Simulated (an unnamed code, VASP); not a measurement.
**Two plane-wave programs on Cd3HgTe4**

The input INCAR:

```
PREC = Accurate
ENCUT = 520
EDIFF = 1E-7
ISMEAR = 0
SIGMA = 0.01
LREAL = F
LASPH = T
NELM = 60
ALGO = Normal
ISIF = 2
LWAVE = F
LCHARG = T
GGA = PE
LELF = T
LVHAR = T
NBANDS = 46
```

The input KPOINTS:

```
regular mesh
0
Gamma
  4 4 4
```

The input POSCAR:

```
Cd3HgTe4
1.0
   -3.3790851540      3.3790851540      6.7585496889
    3.3790851540     -3.3790851540      6.7585496889
    3.3790851540      3.3790851540     -6.7585496889
Cd Te Hg
3 4 1
Direct
    0.7500000000      0.2500000000      0.5000000000
    0.5000000000      0.5000000000      0.0000000000
    0.2500000000      0.7500000000      0.5000000000
    0.1254462199      0.6236375372      0.0000000000
    0.8745537801      0.8745537801      0.4981913173
    0.6236375372      0.1254462199      0.0000000000
    0.3763624628      0.3763624628      0.5018086827
    0.0000000000      0.0000000000      0.0000000000
```

Input for the unnamed code:

```yaml
crystal:
  lattice:
    - [-3.379085154, 3.379085154, 6.7585496889]
    - [3.379085154, -3.379085154, 6.7585496889]
    - [3.379085154, 3.379085154, -6.7585496889]
  atoms:
    - { symbol: Cd, position: [0.75, 0.25, 0.5] }
    - { symbol: Te, position: [0.1254462199, 0.6236375372, 0.0] }
    - { symbol: Cd, position: [0.5, 0.5, 0.0] }
    - { symbol: Te, position: [0.8745537801, 0.8745537801, 0.4981913173] }
    - { symbol: Cd, position: [0.25, 0.75, 0.5] }
    - { symbol: Te, position: [0.6236375372, 0.1254462199, 0.0] }
    - { symbol: Hg, position: [0.0, 0.0, 0.0] }
    - { symbol: Te, position: [0.3763624628, 0.3763624628, 0.5018086827] }
kpoints:
  mp_grid: { grid: [4, 4, 4] }
hamiltonian:
  xc: pbe
scf:
  occupations: { method: fixed }
  n_extra_bands: 6
output:
  forces: true
  stress: true
  eigenvalues: true
```

Alike in both runs: task single point; functional PBE; k mesh 4 × 4 × 4; no spin polarisation.

|  | VASP | unnamed code |
| --- | --- | --- |
| version | VASP 6.6.1 | unnamed code |
| potentials or method | VASP PAW PBE potentials, release 64 (Cd, Te, Hg) | plane waves, PAW |
| plane-wave cutoff (eV) | 520 | 420 |
| occupations | gaussian, width 0.01 eV | fixed |
| valence electrons in the cell | 72 | 144 |

VASP gave:

* gap on the k mesh at the Fermi level (eV): 0.04
* pressure (GPa): -1.7

Problem. Estimate the unnamed code's values.

Solution. gap on the k mesh at the Fermi level (eV): 0.05; pressure (GPa): -1.8.

VASP's potentials hold 72 valence electrons a cell and the unnamed code's 144, so a difference there can come from the potentials and not from the codes.

Neither program's run includes spin-orbit coupling.

Cost of the runs:

|  | unnamed code | VASP |
| --- | --- | --- |
| wall time | 15 s | not given |
| run on | 2 threads | 1 core |
| processor | Arm Neoverse V1 | Intel Xeon Platinum 8488C (Sapphire Rapids) |
| launch command | `dft run input.yaml --threads 2 --pin off --max-ram 3686MiB --backend cpu --events-out ev --progress --plain --runs-dir out` | `mpirun -np 1 vasp_std > vasp.out` |

Each time is that of a single run on a host shared with other jobs, which can slow it. A time includes anything else that the run computed. The unnamed code was a development build. These times show the scale of the cost.
